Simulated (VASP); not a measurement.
AlN: single point with r2SCAN

The system is AlN.

```
CELL_PARAMETERS angstrom
0.00000 2.18480 2.18480
2.18480 0.00000 2.18480
2.18480 2.18480 0.00000
ATOMIC_POSITIONS crystal
Al 0.00000 0.00000 0.00000
N 0.75000 0.75000 0.75000
```

```yaml
Program: VASP 6.6.1
Task: single point
Functional: r2SCAN
Potentials_or_basis: VASP PAW PBE potentials, release 64 (Al, N)
Cutoff: 660 eV
k_mesh: 7 × 7 × 7
Occupations: gaussian, width 0.01 eV
Spin: no spin polarisation
Dipole_correction: no
Further_INCAR_settings: ALGO = Normal; EDIFF = 1e-06; NBANDS = 11
```

The pressure is -0.3 GPa. The band gap on the k mesh is 4.24 eV (least direct gap 4.88 eV).

Levels at points of the mesh, in eV from the valence-band top:
```csv
k point,band 2,band 3,band 4,band 5,band 6,band 7
"(0.00, 0.00, 0.00)",0.00,0.00,0.00,4.88,13.51,13.51
```

Run time: 31 s on 1 thread of Intel Xeon 8259CL, on a shared host, peak memory 0.15 GiB.

Caveat: the PAW data sets were made with another functional, which shifts forces and pressure a little; an odd mesh through Γ misses points on the zone boundary, where band edges can lie.
